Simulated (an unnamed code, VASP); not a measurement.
# Two plane-wave programs on K2HfSe3

The input INCAR:

```
ALGO = Normal
EDIFF = 1E-6
EDIFFG = -0.04
ENCUT = 600
GGA = PE
IBRION = 2
ISIF = 3
ISMEAR = 0
LASPH = T
LCHARG = F
LREAL = F
LWAVE = F
NELM = 80
NSW = 90
PREC = Accurate
SIGMA = 0.1
```

The input KPOINTS:

```
k-points
0
Gamma
  4 4 2
```

The input POSCAR:

```
K2HfSe3
1.0
    4.7742207400      0.0000000000      0.0000000000
    0.0000000000      4.7742207400      0.0000000000
    0.0000000000      0.0000000000      9.0982231700
K Hf Se
2 1 3
Direct
    0.5000000000      0.5000000000      0.5000000000
    0.0000000000      0.0000000000      0.0000000000
    0.5000000000      0.5000000000      0.0000000000
    0.0000000000      0.0000000000      0.7545635500
    0.0000000000      0.0000000000      0.2454364500
    0.0000000000      0.0000000000      0.5000000000
```

Input for the unnamed code:

```yaml
crystal:
  lattice:
    - [4.77422074, 0.0, 0.0]
    - [0.0, 4.77422074, 0.0]
    - [0.0, 0.0, 9.09822317]
  atoms:
    - { symbol: K, position: [0.5, 0.5, 0.5] }
    - { symbol: K, position: [0.0, 0.0, 0.0] }
    - { symbol: Hf, position: [0.5, 0.5, 0.0] }
    - { symbol: Se, position: [0.0, 0.0, 0.75456355] }
    - { symbol: Se, position: [0.0, 0.0, 0.24543645] }
    - { symbol: Se, position: [0.0, 0.0, 0.5] }
basis:
  ecutwfc: 420
kpoints:
  mp_grid: { grid: [4, 4, 2] }
hamiltonian:
  xc: pbe
scf:
  occupations: { method: gaussian, width: 0.1 }
  lower_state_search: "off"
output:
  forces: true
  stress: true
  eigenvalues: true
relax:
  adjacent_minimum: "off"
  f_tol: 0.04
  max_steps: 70
  cell: { stress_tol: 0.4 }
```

Alike in both runs: task relaxation of cell and atoms; functional PBE; k mesh 4 × 4 × 2; occupations gaussian, width 0.1 eV; no spin polarisation.

|  | VASP | unnamed code |
| --- | --- | --- |
| version | VASP 6.6.1 | unnamed code |
| potentials or method | VASP PAW PBE potentials, release 64 (K_sv, Hf_pv, Se) | scalar-relativistic, plane waves, PAW |
| plane-wave cutoff (eV) | 600 | 420 |
| valence electrons in the cell | 46 | 92 |

|  | VASP | unnamed code | unnamed code less VASP |
| --- | --- | --- | --- |
| gap on the k mesh at the Fermi level, each at its own relaxed structure (eV) | none | none | - |
| relaxed volume (Å³/atom) | 38.18 | 37.80 | -0.380 |
| relaxed length of the cell vector where the two differ most in proportion (Å) | 10.749 | 10.707 | -0.0415 |

A gap of «none» marks a metal or a gap that the smearing closes. VASP's potentials hold 46 valence electrons a cell and the unnamed code's 92, so a difference there can come from the potentials and not from the codes.

Neither program's run includes spin-orbit coupling.

How long it took:

|  | unnamed code | VASP |
| --- | --- | --- |
| wall time | 76 s | not given |
| run on | 1 thread | 1 core |
| processor | Arm Neoverse V1 | Intel Xeon 6975P-C (Granite Rapids) |
| launch command | `dft run input.yaml --threads 1 --pin off --max-ram 2560MiB --backend cpu --events-out ev --progress --plain --runs-dir out` | `mpirun -np 1 vasp_std > vasp.out` |

Each time is that of a single run on a host shared with other jobs, which can slow it. The unnamed code's time covers its whole relaxation, of 7 steps. The unnamed code was a development build.
